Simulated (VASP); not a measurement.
# CrSeS in VASP: further runs, part 2 of 2

VASP 6.6.1.

## (4) Relaxation of cell and atoms, LDA

This run uses another cell than the first one.

INCAR reads:

```
PREC     = Accurate       # precision mode
ENCUT    = 600            # plane-wave cutoff, eV
EDIFF    = 1E-7           # SCF threshold, eV
ISMEAR   = -1             # smearing method
SIGMA    = 0.02           # smearing width, eV
LREAL    = False          # projectors in reciprocal space
LASPH    = True           # aspherical terms in the spheres
NELM     = 60             # most SCF steps
ALGO     = Normal         # electronic algorithm
ISIF     = 3              # what is computed and relaxed
LWAVE    = False          # write WAVECAR
LCHARG   = False          # write CHGCAR
LDIPOL   = True         
IDIPOL   = 3            
DIPOL    = 0.5 0.5 0.302
GGA      = CA             # functional
IBRION   = 2              # ionic algorithm
NSW      = 80             # ionic steps
EDIFFG   = -0.005         # ionic threshold
```

KPOINTS reads:

```
Automatic mesh
0
Gamma
  12 12 1
```

POSCAR reads:

```
CrSeS
1.0
    3.1405760111      0.0000000000      0.0000000000
   -1.5702880055      2.7198186081      0.0000000000
    0.0000000000      0.0000000000     29.8097977360
Cr S Se
1 1 1
Direct
    0.0000000000      0.0000000000      0.3047403499
    0.3333333333      0.6666666667      0.3517217541
    0.6666666667      0.3333333333      0.2492803716
```

Potentials or basis: VASP PAW LDA potentials, release 64 (Cr_pv, S, Se).

The run is started by

```
$ cat potpaw_LDA.64/Cr_pv/POTCAR potpaw_LDA.64/S/POTCAR potpaw_LDA.64/Se/POTCAR > POTCAR
$ mpirun -np 1 vasp_std > vasp.out
```

OUTCAR:

```text
PREC = Accurate
   ENCUT = 600
   EDIFF = 1E-7
   ISMEAR = -1
   LREAL = False
   LASPH = True
   NELM = 60
   ISIF = 3
   GGA = CA
   IBRION = 2
   NSW = 80
   EDIFFG = -0.005

 ion  position               nearest neighbor table
   1  0.000  0.000  0.305-   2 2.29   2 2.29   2 2.29   3 2.45   3 2.45   3 2.45
   2  0.333  0.667  0.352-   1 2.29   1 2.29   1 2.29
   3  0.667  0.333  0.249-   1 2.45   1 2.45   1 2.45

  LATTYP: Found a hexagonal cell.
 ALAT       =     3.1405760111
 C/A-ratio  =     9.4918249489

  Lattice vectors:

 A1 = (   3.1405760111,   0.0000000000,   0.0000000000)
 A2 = (  -1.5702880055,   2.7198186081,   0.0000000000)
 A3 = (   0.0000000000,   0.0000000000,  29.8097977360)

Analysis of symmetry for initial positions (statically):
=====================================================================
 Subroutine PRICEL returns:
 Original cell was already a primitive cell.

 Routine SETGRP: Setting up the symmetry group for a
 hexagonal supercell.

 Subroutine GETGRP returns: Found  6 space group operations
 (whereof  6 operations were pure point group operations)
 out of a pool of 24 trial point group operations.

The static configuration has the point symmetry C_3v.

Analysis of symmetry for dynamics (positions and initial velocities):
=====================================================================
 Subroutine PRICEL returns:
 Original cell was already a primitive cell.

 Routine SETGRP: Setting up the symmetry group for a
 hexagonal supercell.

 Subroutine GETGRP returns: Found  6 space group operations
 (whereof  6 operations were pure point group operations)
 out of a pool of 24 trial point group operations.

The dynamic configuration has the point symmetry C_3v.

 Subroutine INISYM returns: Found  6 space group operations
 (whereof  6 operations are pure point group operations),
[... 136 lines left out ...]

 Free energy of the ion-electron system (eV)
  ---------------------------------------------------
  ext. energy  EPLUGINS =         0.00000000
  ---------------------------------------------------
  free energy    TOTEN  =       -20.77507774 eV

  energy without entropy =      -20.77326106  energy(sigma->0) =      -20.77416940

------------------------ aborting loop because EDIFF is reached ----------------------------------------

  FORCE on cell =-STRESS in cart. coord.  units (eV):
  Direction    XX          YY          ZZ          XY          YZ          ZX
  --------------------------------------------------------------------------------------
  -------------------------------------------------------------------------------------
  Total       -2.5864428     -2.5864428     -1.9485847     -0.0000000      0.0000000      0.0000000
  in kB      -16.2744075    -16.2744075    -12.2608787     -0.0000000      0.0000000      0.0000000
  external PRESSURE =     -14.9365645 kB  Pullay stress =       0.0000000 kB
[... 94 lines left out ...]
  FREE ENERGIE OF THE ION-ELECTRON SYSTEM (eV)
  ---------------------------------------------------
  free  energy   TOTEN  =       -20.8495935927 eV

  energy  without entropy=      -20.8479211407  energy(sigma->0) =      -20.84875737

[... ionic steps 4 to 8 ...]

--------------------------------------- Ionic step        9  -------------------------------------------

 number of electron      24.0000003 magnetization

------------------------ aborting loop because EDIFF is reached ----------------------------------------
[... 71 lines left out ...]
 number of electron      24.0000003 magnetization

 dipolmoment          -0.000000      0.000000      0.031182 electrons x Angstroem

 Free energy of the ion-electron system (eV)
  ---------------------------------------------------
  ext. energy  EPLUGINS =         0.00000000
  ---------------------------------------------------
  free energy    TOTEN  =       -20.86367830 eV

  energy without entropy =      -20.86231252  energy(sigma->0) =      -20.86299541

 E-fermi :  -2.4817     XC(G=0):  -2.7183

 val. band max:       -2.6633167687   @ k =   0.3333   0.2500   0.0000
 cond. band min:      -2.4586770147   @ k =   0.3333   0.3333   0.0000
 fundamental gap:      0.2046397540
 Fermi energy:        -2.4816577134

 k-point     1 :       0.0000    0.0000    0.0000
  band No.  band energies     occupation
      1     -45.6800      2.00000
      2     -45.6658      2.00000
      3     -45.6658      2.00000
      4     -18.3689      2.00000
      5     -16.9468      2.00000
      6      -8.9837      2.00000
[... 340 lines left out ...]
      5     -14.9350      2.00000
      6      -8.3158      2.00000
[... 8 lines left out ...]
     15      -0.4674      0.00000
     16      -0.3043      0.00000

------------------------ aborting loop because EDIFF is reached ----------------------------------------

 vacuum level on the upper side and lower side of the slab       (xc-potential included)         0.226        -0.467

  FORCE on cell =-STRESS in cart. coord.  units (eV):
  Direction    XX          YY          ZZ          XY          YZ          ZX
  --------------------------------------------------------------------------------------
  -------------------------------------------------------------------------------------
  Total        0.0028882      0.0028882      0.0017473      0.0000000      0.0000000     -0.0000000
  in kB        0.0194433      0.0194433      0.0117631      0.0000000      0.0000000     -0.0000000
  external PRESSURE =       0.0168833 kB  Pullay stress =       0.0000000 kB
[... 18 lines left out ...]
  FREE ENERGIE OF THE ION-ELECTRON SYSTEM (eV)
  ---------------------------------------------------
  free  energy   TOTEN  =       -20.8636782950 eV

  energy  without entropy=      -20.8623125229  energy(sigma->0) =      -20.86299541

 reached required accuracy - stopping structural energy minimisation

 vacuum level on the upper side and lower side of the slab         2.790         2.084
```

OSZICAR:

```text
N       E                     dE             d eps       ncg     rms          rms(c)
DAV:   1     0.172401248678E+03    0.17240E+03   -0.11644E+04   792   0.125E+03
DAV:   2    -0.834013848454E+01   -0.18074E+03   -0.17906E+03   864   0.280E+02
DAV:   3    -0.233128242479E+02   -0.14973E+02   -0.14910E+02   736   0.802E+01
[... 196 lines left out ...]
DAV:   3    -0.208636890215E+02    0.36050E-03   -0.34206E-03   760   0.475E-01    0.312E-02
DAV:   4    -0.208636796609E+02    0.93607E-05   -0.66482E-05   632   0.749E-02    0.104E-02
DAV:   5    -0.208636785298E+02    0.11311E-05   -0.65402E-06   776   0.209E-02    0.419E-03
DAV:   6    -0.208636783406E+02    0.18913E-06   -0.17025E-06   760   0.923E-03    0.144E-03
DAV:   7    -0.208636782950E+02    0.45631E-07   -0.21881E-07   432   0.353E-03
  11 F= -.20863678E+02 E0= -.20862995E+02  d E =-.545141E-05
```

It took 12 min on 1 thread of Intel Xeon 6975P-C (Granite Rapids), shared host; peak memory 0.47 GiB.

Results:

```yaml
Free_energy: -20.8637 eV
Relaxed_cell: a = 3.038 Å, b = 3.038 Å, c = 29.779 Å, α = 90.00°, β = 90.00°, γ = 120.00°
Space_group_after_relaxing_to_0.1_Å: P3m1 (No. 156)
Energy_gained_by_relaxing: 29.5 meV/atom
Ionic_steps: 11
Largest_force_after_relaxing: 0.004 eV/Å
Band_gap_on_the_k_mesh: zero (filled and empty bands touch)
```

Forces on the atoms (eV/Å):
```
Cr   0.000  0.000  0.002
S    0.000  0.000  0.003
Se   0.000  0.000 -0.004
```

Step by step:
```
step  energy change (eV)  largest force (eV/Å)  pressure (GPa)  volume (Å³)
   1              0.0000                0.6506           -1.49       254.63
   2              0.0472                1.6349            2.29       226.56
   3             -0.0745                0.2572           -0.06       241.66
   4             -0.0745                0.2778           -0.03       241.41
   5             -0.0860                0.1204            0.00       239.34
   6             -0.0882                0.1155            0.02       237.97
   7             -0.0885                0.0389           -0.03       238.15
   8             -0.0886                0.0075           -0.02       238.10
   9             -0.0886                0.0081           -0.01       238.10
  10             -0.0886                0.0166            0.02       237.87
  11             -0.0886                0.0044            0.00       237.99
```

Final structure:
```
Cr S Se
1.0
     3.03785    0.00000    0.00000
    -1.51892    2.63085    0.00000
     0.00000    0.00000   29.77868
Cr S Se
1 1 1
Direct
  0.00000 0.00000 0.30468
  0.33333 0.66667 0.35179
  0.66667 0.33333 0.24927
```

Caveat: the relaxation moved the vacuum too, so the length across it says nothing of the material; the run has no spin polarisation.

## (5) Summary

| level | potentials or basis | cell | gap on the mesh (eV) | relaxed volume (Å³/atom) |
| --- | --- | --- | --- | --- |
| PBE | VASP PAW PBE potentials, release 64 (Cr_pv, S, Se) | relaxed from a = 3.698, b = 3.698, c = 18.000 Å, angles 90.0, 90.0, 120.0°, 3 atoms, atomic positions A | none | 51.35 |
| PBEsol | VASP PAW PBE potentials, release 64 (Cr_pv, S, Se) | relaxed from a = 3.141, b = 3.141, c = 29.810 Å, angles 90.0, 90.0, 120.0°, 3 atoms, atomic positions B | none | 80.75 |
| LDA | VASP PAW LDA potentials, release 64 (Cr_pv, S, Se) | relaxed from a = 3.141, b = 3.141, c = 29.810 Å, angles 90.0, 90.0, 120.0°, 3 atoms, atomic positions B | none | 79.33 |

Alike in all rows: task relaxation of cell and atoms; no spin polarisation; k mesh 12 × 12 × 1; cutoff (eV) 600; smearing fermi-dirac 0.02 eV.

Caveats: the relaxation moved the vacuum too, so the length across it says nothing of the material; the run has no spin polarisation; the volume moved by over 15 % at a fixed basis, so the end points are rough (at least some runs); the PAW data sets were made with another functional, which shifts forces and pressure a little (at least some runs).

Total energies depend on the potentials used, so only differences within one code and one set of settings carry meaning.

The gap in the log of VASP goes by the Fermi energy; the results here count the filled bands.